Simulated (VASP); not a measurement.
A run of VASP 6.6.1 is set up as follows.

Contents of INCAR:

```
  ALGO = Normal
  EDIFF = 1E-6
  ENCUT = 520
  GGA = PE
  GGA_COMPAT = F
  ISIF = 2
  ISMEAR = -1
  LASPH = T
  LCHARG = F
  LREAL = Auto
  LWAVE = F
  NBANDS = 89
  NELM = 120
  PREC = Accurate
  SIGMA = 0.01
```

Contents of KPOINTS:

```
Automatic mesh
0
Gamma
  1 1 1
  0.25 0.25 0.25
```

Contents of POSCAR:

```
Si16C16O
1.0
   -4.3797050000      4.3797050000     -4.3797050000
    4.3797050000      4.3797050000      4.3797050000
    4.3797050000     -4.3797050000     -4.3797050000
Si C O
16 16 1
Direct
   -0.0020832453     -0.0045654901      0.7390743212
   -0.0016606141      0.2428971814      0.4958674157
   -0.0010073738      0.4344130484      0.2364876173
   -0.0014691629      0.7535123941     -0.0133067181
    0.2558652923      0.0117662034      0.5031978181
    0.2540881178      0.2340759252      0.2418543030
    0.2480032331      0.4917324340     -0.0059113570
    0.2497961621      0.7438508986      0.7423641547
    0.4966979511     -0.0082688218      0.2424349357
    0.4998724800      0.2408599438     -0.0048901695
    0.5005292594      0.4951609755      0.7450676473
    0.4955590616      0.7382612528      0.4923799662
    0.7432952676     -0.0194312174     -0.0130700584
    0.7477803870      0.2416779212      0.7440061602
    0.7471765792      0.4921944515      0.4918453412
    0.7395315438      0.7504253140      0.2443181675
   -0.0018746696     -0.0019902025     -0.0160800785
   -0.0023113429      0.2446370246      0.7424463520
   -0.0017587943      0.4917316349      0.4928495184
   -0.0023104296      0.8054988863      0.2471859406
    0.2487337617     -0.0058965159      0.7431462850
    0.2521496311      0.2529411227      0.4981096900
    0.2590582014      0.4772871689      0.2435251918
    0.2483975519      0.7437269177     -0.0082840054
    0.4940708335     -0.0105895260      0.4910843310
    0.5020154325      0.2396990208      0.2441487497
    0.5005269761      0.4923372693     -0.0058683176
    0.4957365850      0.7381429799      0.7410105247
    0.7457336738     -0.0025571357      0.2441794596
    0.7387135663      0.2213283771     -0.0150052344
    0.7489198473      0.4938761857      0.7437615091
    0.7471409604      0.7428307386      0.4926542998
    0.0161207205      0.6187830002      0.1712087915
```

Potentials or basis: VASP PAW PBE potentials, release 64 (Si, C, O).

The run is started by

```sh
$ cat potpaw_PBE.64/Si/POTCAR potpaw_PBE.64/C/POTCAR potpaw_PBE.64/O/POTCAR > POTCAR
$ mpirun -np 1 vasp_std > vasp.out
```

Task: Estimate the largest force.

Result: 0.126 eV/Å.

Task: What does it give for the pressure?

Result: 6.9 GPa.

Task: Predict the band gap on the k mesh.

Result: 3.11 eV.

Stress tensor (GPa, compression positive):
```
7.24 4.00 4.29
4.00 6.89 3.85
4.29 3.85 6.56
```

Caveat: the k points lie up to 1.01 Å⁻¹ apart.

Cost: the PBE single point behind this (33 atoms in its input) took 99 s of wall time on one MPI rank of Intel Xeon 8481C. The host was shared with other jobs.
